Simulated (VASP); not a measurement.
# Tb2GeO (P4/mmm) in VASP: single point with PBE

Aim: the single point of Tb2GeO with PBE.

All numbers are computed with VASP 6.6.1; they aren't measurements. Logs are shortened: lines on timing, memory, paths and dates and some standing lists are left out, and cuts for length are marked.

## 1. The cell of the first run

The structure is tetragonal, space group P4/mmm (No. 123). Conventional cell: a = 4.684 Å, b = 4.684 Å, c = 3.896 Å, α = 90.00°, β = 90.00°, γ = 90.00°. Tb (site symmetry mmm) has 2 O at 2.34 Å and 4 Ge at 3.05 Å within 3.1 Å. Ge (site symmetry 4/mmm) has 8 Tb at 3.05 Å and 8 O at 3.84 Å and 2 Ge at 3.90 Å within 4.0 Å. Within 3.1 Å of O (site symmetry 4/mmm) lie 4 Tb at 2.34 Å.

## 2. Single point, PBE

Input file INCAR:

```
PREC = Accurate ; ENCUT = 600
EDIFF = 1E-6 ; ISMEAR = 0
SIGMA = 0.2 ; LREAL = False
LASPH = True ; NELM = 200
ALGO = Normal ; ISIF = 2
LWAVE = False ; LCHARG = False
GGA = PE ; NBANDS = 48
GGA_COMPAT = False ; LMAXMIX = 6
```

Input file KPOINTS:

```
regular mesh
0
Gamma
  6 6 4
```

Input file POSCAR:

```
Tb2GeO
1.0
    4.6837987031      0.0000000000      0.0000000000
    0.0000000000      4.6837987031      0.0000000000
    0.0000000000      0.0000000000      7.7929180292
Tb Ge O
4 2 2
Direct
    0.5000000000      1.0000000000      0.2500000000
    0.5000000000      1.0000000000      0.7500000000
    1.0000000000      0.5000000000      0.2500000000
    1.0000000000      0.5000000000      0.7500000000
    0.5000000000      0.5000000000      0.0000000000
    0.5000000000      0.5000000000      0.5000000000
    0.0000000000      0.0000000000      0.2500000000
    0.0000000000      0.0000000000      0.7500000000
```

Potentials or basis: VASP PAW PBE potentials, release 64 (Tb_3, Ge_d, O), 4f in core.

Launch:

```sh
> cat potpaw_PBE.64/Tb_3/POTCAR potpaw_PBE.64/Ge_d/POTCAR potpaw_PBE.64/O/POTCAR > POTCAR
> mpirun -np 1 vasp_std > vasp.out
```

OUTCAR:

```text
PREC = Accurate
   ENCUT = 600
   EDIFF = 1E-6
   ISMEAR = 0
   LREAL = False
   LASPH = True
   NELM = 200
   ISIF = 2
   GGA = PE

 ion  position               nearest neighbor table
   1  0.500  0.000  0.250-   7 2.34   7 2.34   5 3.05   5 3.05   6 3.05   6 3.05   3 3.31   3 3.31
                             3 3.31   3 3.31
   2  0.500  0.000  0.750-   8 2.34   8 2.34   5 3.05   5 3.05   6 3.05   6 3.05   4 3.31   4 3.31
                             4 3.31   4 3.31
   3  0.000  0.500  0.250-   7 2.34   7 2.34   5 3.05   6 3.05   5 3.05   6 3.05   1 3.31   1 3.31
                             1 3.31   1 3.31
   4  0.000  0.500  0.750-   8 2.34   8 2.34   5 3.05   6 3.05   5 3.05   6 3.05   2 3.31   2 3.31
                             2 3.31   2 3.31
   5  0.500  0.500  0.000-   1 3.05   2 3.05   3 3.05   4 3.05   1 3.05   2 3.05   3 3.05   4 3.05

   6  0.500  0.500  0.500-   1 3.05   2 3.05   3 3.05   4 3.05   1 3.05   2 3.05   3 3.05   4 3.05

   7  0.000  0.000  0.250-   1 2.34   3 2.34   3 2.34   1 2.34
   8  0.000  0.000  0.750-   2 2.34   4 2.34   4 2.34   2 2.34

  LATTYP: Found a simple tetragonal cell.
 ALAT       =     4.6837987031
 C/A-ratio  =     1.6638029350

  Lattice vectors:

 A1 = (   4.6837987031,   0.0000000000,   0.0000000000)
 A2 = (   0.0000000000,   4.6837987031,   0.0000000000)
 A3 = (   0.0000000000,   0.0000000000,   7.7929180292)

Analysis of symmetry for initial positions (statically):
=====================================================================
 Subroutine PRICEL returns following result:

  LATTYP: Found a simple tetragonal cell.
 ALAT       =     4.6837987031
 C/A-ratio  =     0.8319014675

  Lattice vectors:

 A1 = (   4.6837987031,   0.0000000000,   0.0000000000)
 A2 = (   0.0000000000,   4.6837987031,   0.0000000000)
 A3 = (   0.0000000000,   0.0000000000,   3.8964590146)

   2 primitive cells build up your supercell.

 Routine SETGRP: Setting up the symmetry group for a
 simple tetragonal supercell.

 Subroutine GETGRP returns: Found 16 space group operations
 (whereof 16 operations were pure point group operations)
 out of a pool of 16 trial point group operations.

The static configuration has the point symmetry D_4h.

Analysis of symmetry for dynamics (positions and initial velocities):
[... 127 lines left out ...]
   LREAL  =      F    real-space projection
   EDIFFG = 0.1E-04   stopping-criterion for IOM
   NSW    =      0    number of steps for IOM
   IBRION =     -1    ionic relax: 0-MD 1-quasi-New 2-CG
   NFREE  =      0    steps in history (QN), initial steepest desc. (CG)
   ISIF   =      2    stress and relaxation
   ISYM   =      2    0-nonsym 1-usesym 2-fastsym
   POTIM  = 0.5000    time-step for ionic-motion
   TEBEG  =    0.0;   TEEND  =   0.0 temperature during run
   PSTRESS=    0.0 pullay stress
   NELECT =      76.0000    total number of electrons
   NUPDOWN=      -1.0000    fix difference up-down
   EMIN   =  10.00;   EMAX   =-10.00  energy-range for DOS
   EFERMI =   0.00;   METHOD = LEGACY
   ISMEAR =     0;   SIGMA  =   0.20  broadening in eV -4-tet -1-fermi 0-gaus
   EFERMI_NEDOS =   21; number of points for ismear=-14 and -15
   IALGO  =     38    algorithm
   IMIX   =      4    mixing-type and parameters
     AMIX     =   0.40;   BMIX     =  1.00
     AMIX_MAG =   1.60;   BMIX_MAG =  1.00
  volume/ion in A,a.u.               =      21.37       144.21
  Fermi-wavevector in a.u.,A,eV,Ry     =   1.249436  2.361091 21.239907  1.561089
  Thomas-Fermi vector in A             =   2.383476
   LORBIT       =      0    0 simple, 1 ext, 2 COOP (PROOUT), +10 PAW based schemes
   GGA     = PE    functional components
   LHFCALC =     F    Hartree Fock is set to
   AEXX    =    0.0000 exact exchange contribution
   IVDW    =     0    specifies the selected vdW correction
   LEPSILON=     F    determine dielectric tensor
   LRPA    =     F    only Hartree local field effects (RPA)
 non-spin polarized calculation
 Gauss-broadening in eV      SIGMA  =   0.20
  energy-cutoff  :      600.00
  volume of cell :      170.96
 maximum number of plane-waves:      5728
 NGX is ok and might be reduce to    40
   NGX = 19   NGY = 19   NGZ = 31

 number of electron      76.0000011 magnetization

 Free energy of the ion-electron system (eV)
  ---------------------------------------------------
  ext. energy  EPLUGINS =         0.00000000
  ---------------------------------------------------
  free energy    TOTEN  =       -51.68175543 eV

  energy without entropy =      -51.66174852  energy(sigma->0) =      -51.67175198

 E-fermi :   3.8400     XC(G=0): -10.3142

 val. band max:        3.8155013257   @ k =   0.0000   0.0000   0.2500
 cond. band min:       3.8684198623   @ k =   0.0000   0.0000   0.0000
 fundamental gap:      0.0529185366
 Fermi energy:         3.8399998148

 k-point     1 :       0.0000    0.0000    0.0000
  band No.  band energies     occupation
      1     -19.4209      2.00000
      2     -19.4209      2.00000
      3     -19.3371      2.00000
      4     -19.3325      2.00000
      5     -19.3325      2.00000
      6     -19.3284      2.00000
[... 1213 lines left out ...]
     47       7.3179      0.00000
     48       7.3179      0.00000

 [... further k-points ...]

------------------------ aborting loop because EDIFF is reached ----------------------------------------

  FORCE on cell =-STRESS in cart. coord.  units (eV):
  Direction    XX          YY          ZZ          XY          YZ          ZX
  --------------------------------------------------------------------------------------
  -------------------------------------------------------------------------------------
  Total        0.4804750      0.4804750      0.2330400      0.0000000      0.0000000      0.0000000
  in kB        4.5028227      4.5028227      2.1839593      0.0000000      0.0000000      0.0000000
  external PRESSURE =       3.7298682 kB  Pullay stress =       0.0000000 kB

 VOLUME and BASIS-vectors are now :
 -----------------------------------------------------------------------------
  energy-cutoff  :      600.00
  volume of cell :      170.96
      direct lattice vectors                 reciprocal lattice vectors
     4.683798703  0.000000000  0.000000000     0.213501917  0.000000000  0.000000000
     0.000000000  4.683798703  0.000000000     0.000000000  0.213501917  0.000000000
     0.000000000  0.000000000  7.792918029     0.000000000  0.000000000  0.128321637

 POSITION                                       TOTAL-FORCE (eV/Angst)
 -----------------------------------------------------------------------------------
      2.34190      0.00000      1.94823         0.000000      0.000000      0.000000
      2.34190      0.00000      5.84469        -0.000000      0.000000     -0.000000
      0.00000      2.34190      1.94823        -0.000000     -0.000000      0.000000
      0.00000      2.34190      5.84469        -0.000000     -0.000000     -0.000000
      2.34190      2.34190      0.00000         0.000000      0.000000     -0.000000
      2.34190      2.34190      3.89646         0.000000      0.000000     -0.000000
      0.00000      0.00000      1.94823         0.000000      0.000000      0.000000
      0.00000      0.00000      5.84469         0.000000      0.000000      0.000000
 -----------------------------------------------------------------------------------
    total drift:                               -0.000000      0.000000     -0.000000

  FREE ENERGIE OF THE ION-ELECTRON SYSTEM (eV)
  ---------------------------------------------------
  free  energy   TOTEN  =       -51.6817554278 eV

  energy  without entropy=      -51.6617485229  energy(sigma->0) =      -51.67175198
```

Wall time 2.5 min (1 thread of Intel Xeon 6975P-C (Granite Rapids), shared host); peak memory 0.47 GiB.

What came out:

* Free energy: -51.6818 eV
* Pressure: 0.4 GPa
* Band gap on the k mesh: zero (bands 38 and 39 overlap by 0.29 eV)

Stress tensor (GPa, compression positive):
```
0.45 0.00 0.00
0.00 0.45 0.00
0.00 0.00 0.22
```

Levels at points of the mesh, in eV from the Fermi level:
| k point | band 35 | band 36 | band 37 | band 38 | band 39 | band 40 | band 41 | band 42 |
| --- | --- | --- | --- | --- | --- | --- | --- | --- |
| (0.00, 0.00, 0.00) | -1.91 | -0.77 | -0.30 | 0.03 | 0.48 | 0.48 | 0.92 | 1.73 |
| (0.50, 0.00, 0.00) | -1.40 | -0.31 | -0.11 | -0.10 | 0.42 | 1.64 | 2.01 | 2.17 |
| (0.50, 0.50, 0.00) | -1.17 | -1.13 | -0.30 | -0.30 | 0.83 | 0.83 | 1.33 | 1.33 |
| (0.00, 0.00, 0.50) | -1.10 | -1.10 | -1.10 | -1.10 | -0.15 | -0.15 | 1.74 | 1.74 |
| (0.50, 0.00, 0.50) | -1.55 | -1.55 | -0.89 | -0.89 | 1.86 | 1.86 | 2.14 | 2.14 |
| (0.50, 0.50, 0.50) | -1.79 | -1.79 | -1.18 | -1.18 | 1.52 | 1.52 | 1.52 | 1.52 |

Caveat: spin-orbit coupling is left out, which moves the levels of the heavy elements; the 4f electrons are frozen in the core, so they carry no moment and show no levels; the run has no spin polarisation.

The gap in the log of VASP goes by the Fermi energy; the results here count the filled bands.